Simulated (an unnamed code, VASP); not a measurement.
# Two plane-wave programs on GaAs

INCAR

```
SYSTEM = GaAs
ALGO     = Normal         ! electronic algorithm
EDIFF    = 1E-6           ! SCF threshold, eV
ENCUT    = 500            ! plane-wave cutoff, eV
GGA      = PE             ! functional
GGA_COMPAT= .False.      
ISIF     = 2              ! what is computed and relaxed
ISMEAR   = 0              ! smearing method
LASPH    = .True.         ! aspherical terms in the spheres
LCHARG   = .False.        ! write CHGCAR
LREAL    = .False.        ! projectors in reciprocal space
LWAVE    = .False.        ! write WAVECAR
NBANDS   = 16             ! bands
NELM     = 120            ! most SCF steps
PREC     = Accurate       ! precision mode
SIGMA    = 0.01           ! smearing width, eV
```

The input KPOINTS:

```
k-points
0
Gamma
  10 10 10
  0 0 0
```

POSCAR

```
GaAs
1.0
    0.0000000000      2.7604990877      2.9650287926
    2.7604990877      0.0000000000      2.9650287926
    2.7604990877      2.7604990877      0.0000000000
Ga As
1 1
Direct
    0.0000000000      0.0000000000      0.0000000000
    0.2500000000      0.2500000000      0.2500000000
```

Input for the unnamed code:

```yaml
crystal:
  lattice:
    - [0.0, 2.7604990877, 2.9650287926]
    - [2.7604990877, 0.0, 2.9650287926]
    - [2.7604990877, 2.7604990877, 0.0]
  atoms:
    - { symbol: Ga, position: [0.0, 0.0, 0.0] }
    - { symbol: As, position: [0.25, 0.25, 0.25] }
basis:
  ecutwfc: 420
kpoints:
  mp_grid: { grid: [10, 10, 10] }
  band_path:
    path:
      - [0.0, 0.0, 0.0]
      - [0.0, 0.0, 0.0]
      - [0.4913306452, 0.4913306452, 0.0]
      - [0.0, 0.4186886217, 0.4186886217]
      - [0.5, 0.5, 0.5]
      - [0.0, 0.0, 0.5]
      - [0.0037279836, 0.0037279836, 0.0074559671]
      - [-0.0037279836, -0.0037279836, -0.0074559671]
      - [0.0037279836, 0.0037279836, 0.0074559671]
      - [-0.0037279836, -0.0037279836, -0.0074559671]
    npoints: 1
hamiltonian:
  xc: pbe
  pseudopotentials: { kind: paw }
scf:
  occupations: { method: fixed }
  n_extra_bands: 5
output:
  forces: true
  stress: true
  eigenvalues: true
```

Alike in both runs: task single point; functional PBE; k mesh 10 × 10 × 10; no spin polarisation.

```csv
,VASP,unnamed code
version,VASP 6.6.1,unnamed code
potentials or method,"VASP PAW PBE potentials, release 64 (Ga_d, As)","scalar-relativistic, plane waves, PAW"
plane-wave cutoff (eV),500,420
occupations,"gaussian, width 0.01 eV",fixed
valence electrons in the cell,18,28
```

The unnamed code gave:

- gap on the k mesh at the Fermi level (eV): 0.32
- least direct gap on the mesh (eV): 0.32
- pressure (GPa): 3.2
- traceless stress, the component that is largest in VASP (GPa): -3.20

Question: Which values does VASP return?

Answer: gap on the k mesh at the Fermi level (eV): 0.32; least direct gap on the mesh (eV): 0.32; pressure (GPa): 3.4; traceless stress, the component that is largest in VASP (GPa): -3.19.

VASP's potentials hold 18 valence electrons a cell and the unnamed code's 28, so a difference there can come from the potentials and not from the codes.

Run times:

|  | unnamed code | VASP |
| --- | --- | --- |
| wall time | 2.9 s | not given |
| run on | 4 threads | 1 core |
| processor | AMD EPYC 7R43 (Zen 3) | Intel Xeon 8259CL |
| launch command | `dft run input.yaml --threads 4 --pin off --max-ram 8192MiB --backend cpu --events-out ev --progress --plain --runs-dir out` | `mpirun -np 1 vasp_std > vasp.out` |

Each time is that of a single run on a shared host, so it is rough. A run may also have computed things that aren't shown. The unnamed code was a development build.
